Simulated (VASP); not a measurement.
Here is a VASP 6.6.1 calculation.

INCAR

```
SYSTEM = AlCo3
PREC = Accurate
ENCUT = 520
EDIFF = 1E-7
ISMEAR = 0
SIGMA = 0.1
LREAL = .FALSE.
LASPH = .TRUE.
NELM = 150
ALGO = Normal
ISIF = 2
LWAVE = .FALSE.
LCHARG = .FALSE.
ISPIN = 2
MAGMOM = 0 1.39 1.45 1.55
LORBIT = 11
LMAXMIX = 4
GGA = PS
NBANDS = 27
```

KPOINTS

```
Automatic mesh
0
G
  1 1 1
  0 0 0
```

Contents of POSCAR:

```
AlCo3
1.0
    3.5306648621      0.0354608029     -0.0128368645
    0.0354608029      3.6012750498      0.0127344655
   -0.0128368645      0.0127344655      3.6204086631
Al Co
1 3
Direct
   -0.0262908855     -0.0314992968     -0.0037122741
    0.5496456595      0.4859655544      0.0276331464
    0.5156815340      0.0161405166      0.5063097176
    0.0071225384      0.4888999803      0.5075289657
```

Potentials or basis: VASP PAW PBE potentials, release 64 (Al, Co).

Run with:

```bash
$ cat potpaw_PBE.64/Al/POTCAR potpaw_PBE.64/Co/POTCAR > POTCAR
$ mpirun -np 1 vasp_gam > vasp.out
```

(1) What does it give for the pressure?

(2) Estimate the largest force.

(3) Predict the net moment.

(4) Estimate the site moments.

## Answers

(1) 6.8 GPa.

(2) 2.370 eV/Å.

(3) 6.00 μB per cell.

(4) Al +0.14; Co +1.76, +1.82, +1.89 μB.

Caveat: the k points lie up to 1.78 Å⁻¹ apart, too coarse for converged energies, forces and pressures; the PAW data sets were made with another functional, which shifts forces and pressure a little.

Time and hardware: the PBEsol single point behind this (4 atoms in its input) needed 8.3 s of wall time on one MPI rank of AMD EPYC 9R45 (Zen 5). The host was shared, so the time is rough.
